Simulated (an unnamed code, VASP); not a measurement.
# One calculation of Si, two programs

```xyz
2
Lattice="0.0000 2.7712 2.6738 2.7712 0.0000 2.6738 2.7712 2.7712 0.0000" Properties=species:S:1:pos:R:3 pbc="T T T"
Si    0.0000    0.0000    0.0000
Si    1.3856    1.3856    1.3369
```

Change from the starting cell: strained cell.

Alike in both runs: functional PBEsol; k mesh 10 × 10 × 10; occupations gaussian, width 0.02 eV; no spin polarisation.

The unnamed code relaxed the structure, and its values are those at the end. VASP's run is a single point on that final structure, the one shown.

```csv
,VASP,unnamed code
version,VASP 6.6.1,unnamed code
potentials or method,"VASP PAW PBE potentials, release 64 (Si)","scalar-relativistic, plane waves, PAW"
plane-wave cutoff (eV),500,600
valence electrons in the cell,8,8
```

The unnamed code gave:

```
gap on the k mesh at the Fermi level (eV) : 0.14
least direct gap on the mesh (eV)         : 2.27
pressure (GPa)                            : -2.1
```

Q: What did VASP give for the same quantities?

A: gap on the k mesh at the Fermi level (eV): 0.14; least direct gap on the mesh (eV): 2.27; pressure (GPa): -2.0.

VASP's potentials were made for PBE, not for PBEsol. The unnamed code's warnings: stress scf threshold loose.

Time and hardware:

- unnamed code: 0.92 s of wall time on 4 threads of an Intel Xeon Platinum 8375C (Ice Lake), started by `dft run input.yaml --threads 4 --pin off --max-ram 8192MiB --backend cpu --events-out ev --progress --plain --runs-dir out`.

Each time is that of a single run on a shared host, so it is rough. The unnamed code's time covers its whole relaxation. The unnamed code was a development build. These times show the scale of the cost.
